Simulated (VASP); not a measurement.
# BaO (Fm-3m) in VASP: notebook, part 2 of 2

VASP 6.6.1. Earlier steps stand in the parts before.

## 6. Single point, PBE

Contents of INCAR:

```
PREC = Accurate
ENCUT = 600
EDIFF = 1E-6
ISMEAR = 0
SIGMA = 0.019000000000000003
LREAL = F
LASPH = T
NELM = 120
ALGO = Normal
ISIF = 2
LWAVE = F
LCHARG = T
GGA = PE
LELF = T
LVHAR = T
NBANDS = 15
GGA_COMPAT = F
```

Contents of KPOINTS:

```
Automatic mesh
0
Gamma
  8 8 8
```

Contents of POSCAR:

```
BaO
1.0
    0.0000000000      2.7500000000      2.7500000000
    2.7500000000      0.0000000000      2.7500000000
    2.7500000000      2.7500000000      0.0000000000
Ba O
1 1
Direct
    0.0000000000      0.0000000000      0.0000000000
    0.5000000000      0.5000000000      0.5000000000
```

Potentials or basis: VASP PAW PBE potentials, release 64 (Ba_sv, O).

Command:

```sh
> cat potpaw_PBE.64/Ba_sv/POTCAR potpaw_PBE.64/O/POTCAR > POTCAR
> mpirun -np 1 vasp_std > vasp.out
```

OUTCAR:

```text
PREC = Accurate
   ENCUT = 600
   EDIFF = 1E-6
   ISMEAR = 0
   LREAL = F
   LASPH = T
   NELM = 120
   ISIF = 2
   GGA = PE

 ion  position               nearest neighbor table
   1  0.000  0.000  0.000-   2 2.75   2 2.75   2 2.75   2 2.75   2 2.75   2 2.75
   2  0.500  0.500  0.500-   1 2.75   1 2.75   1 2.75   1 2.75   1 2.75   1 2.75

  LATTYP: Found a face centered cubic cell.
 ALAT       =     5.5000000000

  Lattice vectors:

 A1 = (   0.0000000000,   2.7500000000,   2.7500000000)
 A2 = (   2.7500000000,   0.0000000000,   2.7500000000)
 A3 = (   2.7500000000,   2.7500000000,   0.0000000000)

Analysis of symmetry for initial positions (statically):
=====================================================================
 Subroutine PRICEL returns:
 Original cell was already a primitive cell.

 Routine SETGRP: Setting up the symmetry group for a
 face centered cubic supercell.

 Subroutine GETGRP returns: Found 48 space group operations
 (whereof 48 operations were pure point group operations)
 out of a pool of 48 trial point group operations.

The static configuration has the point symmetry O_h .

Analysis of symmetry for dynamics (positions and initial velocities):
[... 167 lines left out ...]
  band No.  band energies     occupation
      1     -23.8904      2.00000
      2     -13.0549      2.00000
      3      -8.3594      2.00000
      4      -8.3594      2.00000
      5      -8.3594      2.00000
      6       1.6287      2.00000
      7       1.6287      2.00000
      8       1.6287      2.00000
      9       5.6629      0.00000
     10       6.6954      0.00000
     11       6.6954      0.00000
     12       6.6954      0.00000
     13       9.0154      0.00000
     14       9.0154      0.00000
[... 401 lines left out ...]
      2     -13.6632      2.00000
      3      -9.0218      2.00000
      4      -9.0194      2.00000
      5      -8.4724      2.00000
      6       0.4064      2.00000
      7       1.0459      2.00000
      8       1.1069      2.00000
      9       6.8872      0.00000
     10       7.5035      0.00000
     11       9.9579      0.00000
     12       9.9950      0.00000
     13      12.2334      0.00000
     14      13.9445      0.00000
     15      14.3327      0.00000

 [... further k-points ...]
[... 5 lines left out ...]
  --------------------------------------------------------------------------------------
  -------------------------------------------------------------------------------------
  Total        1.2480367      1.2480367      1.2480367     -0.0000000     -0.0000000      0.0000000
  in kB       48.0739568     48.0739568     48.0739568     -0.0000000     -0.0000000      0.0000000
  external PRESSURE =      48.0739568 kB  Pullay stress =       0.0000000 kB

 VOLUME and BASIS-vectors are now :
 -----------------------------------------------------------------------------
  energy-cutoff  :      600.00
  volume of cell :       41.59
      direct lattice vectors                 reciprocal lattice vectors
     0.000000000  2.750000000  2.750000000    -0.181818182  0.181818182  0.181818182
     2.750000000  0.000000000  2.750000000     0.181818182 -0.181818182  0.181818182
     2.750000000  2.750000000  0.000000000     0.181818182  0.181818182 -0.181818182

 POSITION                                       TOTAL-FORCE (eV/Angst)
 -----------------------------------------------------------------------------------
      0.00000      0.00000      0.00000        -0.000000     -0.000000     -0.000000
      2.75000      2.75000      2.75000         0.000000      0.000000      0.000000
 -----------------------------------------------------------------------------------
    total drift:                                0.000000     -0.000000      0.000000

  FREE ENERGIE OF THE ION-ELECTRON SYSTEM (eV)
  ---------------------------------------------------
  free  energy   TOTEN  =       -11.7721740369 eV

  energy  without entropy=      -11.7721740369  energy(sigma->0) =      -11.77217404
```

OSZICAR:

```text
N       E                     dE             d eps       ncg     rms          rms(c)
DAV:   1     0.882017550533E+02    0.88202E+02   -0.87389E+03   870   0.112E+03
DAV:   2    -0.101964079677E+02   -0.98398E+02   -0.89900E+02  1205   0.212E+02
DAV:   3    -0.143502601244E+02   -0.41539E+01   -0.41306E+01  1092   0.441E+01
DAV:   4    -0.143988542269E+02   -0.48594E-01   -0.48587E-01  1012   0.483E+00
DAV:   5    -0.143997116404E+02   -0.85741E-03   -0.85740E-03  1124   0.579E-01    0.966E+00
DAV:   6    -0.120159982670E+02    0.23837E+01   -0.86578E+00   912   0.222E+01    0.630E+00
DAV:   7    -0.117950850702E+02    0.22091E+00   -0.61560E-01   997   0.624E+00    0.230E+00
DAV:   8    -0.117708237883E+02    0.24261E-01   -0.10002E-01  1045   0.324E+00    0.527E-01
DAV:   9    -0.117709616586E+02   -0.13787E-03   -0.92082E-03  1031   0.922E-01    0.162E-01
DAV:  10    -0.117721894338E+02   -0.12278E-02   -0.25985E-03   919   0.412E-01    0.482E-02
DAV:  11    -0.117721660774E+02    0.23356E-04   -0.17343E-04  1087   0.114E-01    0.247E-02
DAV:  12    -0.117721746821E+02   -0.86047E-05   -0.24688E-05   926   0.464E-02    0.472E-03
DAV:  13    -0.117721740369E+02    0.64525E-06   -0.16239E-06  1025   0.119E-02
   1 F= -.11772174E+02 E0= -.11772174E+02  d E =-.168061E-37
```

Wall time 15 s (1 thread of Intel Xeon Platinum 8488C (Sapphire Rapids), shared host); peak memory 0.18 GiB.

Results:

```yaml
Free_energy: -11.7722 eV
Pressure: 4.8 GPa
Band_gap_on_the_k_mesh: 1.90 eV, direct
```

Caveat: spin-orbit coupling is left out, which moves the levels of the heavy elements. A k mesh can miss the band edges.

## 7. Summary

| smearing | gap on the mesh (eV) | pressure (GPa) |
| --- | --- | --- |
| gaussian 0.015 eV | 1.90 | 4.8 |
| gaussian 0.016 eV | 1.90 | 4.8 |
| gaussian 0.017 eV | 1.90 | 4.8 |
| gaussian 0.018 eV | 1.90 | 4.8 |
| gaussian 0.019 eV | 1.90 | 4.8 |

Alike in all rows: task single point; level PBE; potentials or basis VASP PAW PBE potentials, release 64 (Ba_sv, O); no spin polarisation; cell as given; k mesh 8 × 8 × 8; cutoff (eV) 600.

On the cell as given the gap runs from 1.90 eV (PBE) to 1.90 eV (PBE).

Caveats: spin-orbit coupling is left out, which moves the levels of the heavy elements.

Absolute energies hang on the potentials; compare differences alone.
